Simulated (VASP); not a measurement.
# BaZrO3 (Pm-3m) in VASP: notebook

Aim: see how the results for BaZrO3 move with the level of theory and the settings. Levels: PBEsol, BLYP+D4. Tasks: single point.

Everything below comes from runs of VASP 6.6.1. Logs are shortened: lines on timing, memory, paths and dates and some standing lists are left out, and cuts for length are marked.

## Step 1: The cell of the first run

Symmetry: Pm-3m, No. 221, cubic system. The conventional cell has a = 4.219 Å, b = 4.219 Å, c = 4.219 Å, α = 90.00°, β = 90.00°, γ = 90.00°. Ba (site symmetry m-3m) has 12 O at 2.98 Å and 8 Zr at 3.65 Å within 3.9 Å. Within 2.8 Å of Zr (site symmetry m-3m) lie 6 O at 2.11 Å. Within 2.8 Å of O (site symmetry 4/mmm) lie 2 Zr at 2.11 Å.

## Step 2: Single point, PBEsol

Input file INCAR:

```
ALGO = Normal
EDIFF = 1E-6
ENCUT = 1340
GGA = PS
GGA_COMPAT = F
ISIF = 2
ISMEAR = -1
LASPH = T
LCHARG = F
LREAL = F
LWAVE = F
NBANDS = 28
NELM = 120
PREC = Accurate
SIGMA = 0.05
```

Input file KPOINTS:

```
k-points
0
Gamma
  6 6 6
```

Input file POSCAR:

```
BaZrO3
1.0
    4.2190980275      0.0000000000      0.0000000000
    0.0000000000      4.2190980275      0.0000000000
    0.0000000000      0.0000000000      4.2190980275
Ba Zr O
1 1 3
Direct
    0.0000000000      0.0000000000      0.0000000000
    0.5000000000      0.5000000000      0.5000000000
    0.5000000000      0.5000000000      0.0000000000
    0.5000000000      0.0000000000      0.5000000000
    0.0000000000      0.5000000000      0.5000000000
```

Potentials or basis: VASP PAW PBE potentials, release 64 (Ba_sv, Zr_sv, O_h).

Run with:

```
> cat potpaw_PBE.64/Ba_sv/POTCAR potpaw_PBE.64/Zr_sv/POTCAR potpaw_PBE.64/O_h/POTCAR > POTCAR
> mpirun -np 1 vasp_std > vasp.out
```

OUTCAR:

```text
EDIFF = 1E-6
   ENCUT = 1340
   GGA = PS
   ISIF = 2
   ISMEAR = -1
   LASPH = T
   LREAL = F
   NELM = 120
   PREC = Accurate

 ion  position               nearest neighbor table
   1  0.000  0.000  0.000-   3 2.98   4 2.98   5 2.98   4 2.98   5 2.98   3 2.98   5 2.98   5 2.98
                             3 2.98   4 2.98   4 2.98   3 2.98   2 3.65   2 3.65   2 3.65   2 3.65
   2  0.500  0.500  0.500-   3 2.11   4 2.11   5 2.11   3 2.11   4 2.11   5 2.11   1 3.65   1 3.65
                             1 3.65   1 3.65   1 3.65   1 3.65   1 3.65   1 3.65
   3  0.500  0.500  0.000-   2 2.11   2 2.11   1 2.98   1 2.98   1 2.98   1 2.98
   4  0.500  0.000  0.500-   2 2.11   2 2.11   1 2.98   1 2.98   1 2.98   1 2.98
   5  0.000  0.500  0.500-   2 2.11   2 2.11   1 2.98   1 2.98   1 2.98   1 2.98

  LATTYP: Found a simple cubic cell.
 ALAT       =     4.2190980275

  Lattice vectors:

 A1 = (   4.2190980275,   0.0000000000,   0.0000000000)
 A2 = (   0.0000000000,   4.2190980275,   0.0000000000)
 A3 = (   0.0000000000,   0.0000000000,   4.2190980275)

Analysis of symmetry for initial positions (statically):
=====================================================================
 Subroutine PRICEL returns:
 Original cell was already a primitive cell.

 Routine SETGRP: Setting up the symmetry group for a
 simple cubic supercell.

 Subroutine GETGRP returns: Found 48 space group operations
 (whereof 48 operations were pure point group operations)
 out of a pool of 48 trial point group operations.

The static configuration has the point symmetry O_h .

Analysis of symmetry for dynamics (positions and initial velocities):
=====================================================================
 Subroutine PRICEL returns:
 Original cell was already a primitive cell.

 Routine SETGRP: Setting up the symmetry group for a
 simple cubic supercell.

 Subroutine GETGRP returns: Found 48 space group operations
 (whereof 48 operations were pure point group operations)
 out of a pool of 48 trial point group operations.

The dynamic configuration has the point symmetry O_h .

 Subroutine INISYM returns: Found 48 space group operations
 (whereof 48 operations are pure point group operations),
 and found     1 'primitive' translations

----------------------------------------------------------------------------------------

                                     Primitive cell

  volume of cell :      75.1033

  direct lattice vectors                    reciprocal lattice vectors
     4.219098028  0.000000000  0.000000000     0.237017484  0.000000000  0.000000000
     0.000000000  4.219098028  0.000000000     0.000000000  0.237017484  0.000000000
     0.000000000  0.000000000  4.219098028     0.000000000  0.000000000  0.237017484

  length of vectors
     4.219098028  4.219098028  4.219098028     0.237017484  0.237017484  0.237017484

  position of ions in fractional coordinates (direct lattice)
     0.000000000  0.000000000  0.000000000
     0.500000000  0.500000000  0.500000000
     0.500000000  0.500000000  0.000000000
     0.500000000  0.000000000  0.500000000
     0.000000000  0.500000000  0.500000000

  ion indices of the primitive-cell ions
   primitive index   ion index
                 1           1
                 2           2
                 3           3
                 4           4
                 5           5

----------------------------------------------------------------------------------------

 KPOINTS: k-points

Automatic generation of k-mesh.
 Grid dimensions read from file:
 generate k-points for:    6    6    6

 Generating k-lattice:

  Cartesian coordinates                     Fractional coordinates (reciprocal lattice)
     0.039502914  0.000000000  0.000000000     0.166666667  0.000000000  0.000000000
     0.000000000  0.039502914  0.000000000     0.000000000  0.166666667  0.000000000
     0.000000000  0.000000000  0.039502914     0.000000000  0.000000000  0.166666667

  Length of vectors
     0.039502914  0.039502914  0.039502914

  Shift w.r.t. Gamma in fractional coordinates (k-lattice)
     0.000000000  0.000000000  0.000000000

 Subroutine IBZKPT returns following result:
 ===========================================

 Found     20 irreducible k-points:

 Following reciprocal coordinates:
            Coordinates               Weight
  0.000000  0.000000  0.000000      1.000000
  0.166667  0.000000  0.000000      6.000000
  0.333333  0.000000  0.000000      6.000000
  0.500000  0.000000  0.000000      3.000000
  0.166667  0.166667  0.000000     12.000000
  0.333333  0.166667  0.000000     24.000000
[... 12 lines left out ...]
  0.500000  0.500000  0.333333      6.000000
  0.500000  0.500000  0.500000      1.000000
   k-points           NKPTS =     20   k-points in BZ     NKDIM =     20   number of bands    NBANDS=     28
   number of dos      NEDOS =    301   number of ions     NIONS =      5
   total plane-waves  NPLWV = 125000
   dimension x,y,z NGX =    50 NGY =   50 NGZ =   50
   dimension x,y,z NGXF=   100 NGYF=  100 NGZF=  100
   ions per type =               1   1   3
   NGX,Y,Z   is equivalent  to a cutoff of  19.70, 19.70, 19.70 a.u.
   NGXF,Y,Z  is equivalent  to a cutoff of  39.40, 39.40, 39.40 a.u.
 SYSTEM =  unknown system
   PREC   = accura    normal or accurate (medium, high low for compatibility)
   ISTART =      0    job   : 0-new  1-cont  2-samecut
   ICHARG =      2    charge: 1-file 2-atom 10-const
   ISPIN  =      1    spin polarized calculation?
   LNONCOLLINEAR =      F non collinear calculations
   LSORBIT =      F    spin-orbit coupling
   LASPH  =      T    aspherical Exc in radial PAW
   ENCUT  = 1340.0 eV  98.49 Ry    9.92 a.u.  12.59 12.59 12.59*2*pi/ulx,y,z
   NELM   =    120;   NELMIN=  2; NELMDL= -5     # of ELM steps
   EDIFF  = 0.1E-05   stopping-criterion for ELM
   LREAL  =      F    real-space projection
   EDIFFG = 0.1E-04   stopping-criterion for IOM
   NSW    =      0    number of steps for IOM
   IBRION =     -1    ionic relax: 0-MD 1-quasi-New 2-CG
   NFREE  =      0    steps in history (QN), initial steepest desc. (CG)
   ISIF   =      2    stress and relaxation
   ISYM   =      2    0-nonsym 1-usesym 2-fastsym
   POTIM  = 0.5000    time-step for ionic-motion
   TEBEG  =    0.0;   TEEND  =   0.0 temperature during run
   PSTRESS=    0.0 pullay stress
   NELECT =      40.0000    total number of electrons
   NUPDOWN=      -1.0000    fix difference up-down
   EMIN   =  10.00;   EMAX   =-10.00  energy-range for DOS
   EFERMI =   0.00;   METHOD = LEGACY
   ISMEAR =    -1;   SIGMA  =   0.05  broadening in eV -4-tet -1-fermi 0-gaus
   EFERMI_NEDOS =   21; number of points for ismear=-14 and -15
   IALGO  =     38    algorithm
   IMIX   =      4    mixing-type and parameters
     AMIX     =   0.40;   BMIX     =  1.00
     AMIX_MAG =   1.60;   BMIX_MAG =  1.00
  volume/ion in A,a.u.               =      15.02       101.36
  Fermi-wavevector in a.u.,A,eV,Ry     =   1.327013  2.507691 23.959367  1.760964
  Thomas-Fermi vector in A             =   2.456357
   LORBIT       =      0    0 simple, 1 ext, 2 COOP (PROOUT), +10 PAW based schemes
   GGA     = PS    functional components
   LHFCALC =     F    Hartree Fock is set to
   AEXX    =    0.0000 exact exchange contribution
   IVDW    =     0    specifies the selected vdW correction
   LEPSILON=     F    determine dielectric tensor
   LRPA    =     F    only Hartree local field effects (RPA)
 non-spin polarized calculation
  energy-cutoff  :     1340.00
  volume of cell :       75.10
 maximum number of plane-waves:      8410
   NGX = 25   NGY = 25   NGZ = 25

 number of electron      39.9999998 magnetization

 Free energy of the ion-electron system (eV)
  ---------------------------------------------------
  ext. energy  EPLUGINS =         0.00000000
  ---------------------------------------------------
  free energy    TOTEN  =       -43.62957035 eV

  energy without entropy =      -43.62957035  energy(sigma->0) =      -43.62957035

 E-fermi :   4.8635     XC(G=0): -10.9254

 val. band max:        3.7974627092   @ k =   0.5000   0.5000   0.5000
 cond. band min:       6.8680536570   @ k =   0.0000   0.0000   0.0000
 fundamental gap:      3.0705909478
 Fermi energy:         4.8634917673

 k-point     1 :       0.0000    0.0000    0.0000
  band No.  band energies     occupation
      1     -43.1966      2.00000
      2     -21.5000      2.00000
      3     -21.3794      2.00000
      4     -21.3794      2.00000
      5     -21.3794      2.00000
      6     -12.4531      2.00000
[... 20 lines left out ...]
     27      11.0605      0.00000
     28      11.0605      0.00000

 k-point     2 :       0.1667    0.0000    0.0000
  band No.  band energies     occupation
      1     -43.1959      2.00000
      2     -21.5756      2.00000
      3     -21.3778      2.00000
      4     -21.3778      2.00000
      5     -21.3483      2.00000
      6     -12.4547      2.00000
[... 20 lines left out ...]
     27      11.0611      0.00000
     28      11.8632      0.00000

 k-point     3 :       0.3333    0.0000    0.0000
  band No.  band energies     occupation
      1     -43.1944      2.00000
      2     -21.6984      2.00000
      3     -21.3746      2.00000
      4     -21.3746      2.00000
      5     -21.3101      2.00000
      6     -12.5500      2.00000
[... 20 lines left out ...]
     27      11.2779      0.00000
     28      11.3087      0.00000

 k-point     4 :       0.5000    0.0000    0.0000
  band No.  band energies     occupation
      1     -43.1936      2.00000
      2     -21.7546      2.00000
      3     -21.3730      2.00000
      4     -21.3730      2.00000
      5     -21.2941      2.00000
      6     -12.6059      2.00000
[... 454 lines left out ...]
     27      11.9161      0.00000
     28      12.6136      0.00000

 k-point    19 :       0.5000    0.5000    0.3333
  band No.  band energies     occupation
      1     -43.1884      2.00000
      2     -21.5962      2.00000
      3     -21.5962      2.00000
      4     -21.5394      2.00000
      5     -21.3876      2.00000
      6     -11.5391      2.00000
[... 20 lines left out ...]
     27      12.1816      0.00000
     28      12.9570      0.00000

 k-point    20 :       0.5000    0.5000    0.5000
  band No.  band energies     occupation
      1     -43.1877      2.00000
      2     -21.5939      2.00000
      3     -21.5939      2.00000
      4     -21.5939      2.00000
      5     -21.3791      2.00000
      6     -11.2693      2.00000
[... 20 lines left out ...]
     27      12.8373      0.00000
     28      12.8373      0.00000

------------------------ aborting loop because EDIFF is reached ----------------------------------------

  FORCE on cell =-STRESS in cart. coord.  units (eV):
  Direction    XX          YY          ZZ          XY          YZ          ZX
  --------------------------------------------------------------------------------------
  -------------------------------------------------------------------------------------
  Total       -1.5403693     -1.5403693     -1.5403693     -0.0000000     -0.0000000      0.0000000
  in kB      -32.8606835    -32.8606835    -32.8606835     -0.0000000     -0.0000000      0.0000000
  external PRESSURE =     -32.8606835 kB  Pullay stress =       0.0000000 kB

 VOLUME and BASIS-vectors are now :
 -----------------------------------------------------------------------------
  energy-cutoff  :     1340.00
  volume of cell :       75.10
      direct lattice vectors                 reciprocal lattice vectors
     4.219098028  0.000000000  0.000000000     0.237017484  0.000000000  0.000000000
     0.000000000  4.219098028  0.000000000     0.000000000  0.237017484  0.000000000
     0.000000000  0.000000000  4.219098028     0.000000000  0.000000000  0.237017484

 POSITION                                       TOTAL-FORCE (eV/Angst)
 -----------------------------------------------------------------------------------
      0.00000      0.00000      0.00000         0.000000      0.000000      0.000000
      2.10955      2.10955      2.10955         0.000000      0.000000      0.000000
      2.10955      2.10955      0.00000         0.000000      0.000000      0.000000
      2.10955      0.00000      2.10955         0.000000      0.000000      0.000000
      0.00000      2.10955      2.10955         0.000000      0.000000      0.000000
 -----------------------------------------------------------------------------------
    total drift:                                0.000000     -0.000000      0.000000

  FREE ENERGIE OF THE ION-ELECTRON SYSTEM (eV)
  ---------------------------------------------------
  free  energy   TOTEN  =       -43.6295703495 eV

  energy  without entropy=      -43.6295703494  energy(sigma->0) =      -43.62957035
```

It took 3.1 min on 1 thread of Intel Xeon Platinum 8259CL at 2.50GHz (Skylake/Cascade Lake), shared host; peak memory 0.46 GiB.

What came out:

```yaml
Free_energy: -43.6296 eV
Pressure: -3.3 GPa
Band_gap_on_the_k_mesh: 3.07 eV (least direct gap 3.31 eV)
```

Levels at points of the mesh, in eV from the valence-band top:
| k point | band 18 | band 19 | band 20 | band 21 | band 22 | band 23 |
| --- | --- | --- | --- | --- | --- | --- |
| (0.00, 0.00, 0.00) | -0.24 | -0.24 | -0.24 | 3.07 | 3.07 | 3.07 |
| (0.50, 0.00, 0.00) | -1.67 | -0.48 | -0.48 | 3.51 | 5.56 | 5.56 |
| (0.50, 0.50, 0.00) | -0.94 | -0.84 | -0.08 | 5.53 | 5.53 | 6.31 |
| (0.50, 0.50, 0.50) | 0.00 | 0.00 | 0.00 | 5.83 | 5.83 | 5.83 |

Caveat: the cell stands under tension; the PAW data sets were made with another functional, which shifts forces and pressure a little; spin-orbit coupling is left out, which moves the levels of the heavy elements. As with any semilocal functional, this PBEsol gap is likely too small.

(Part 1 of 2 ends here.)
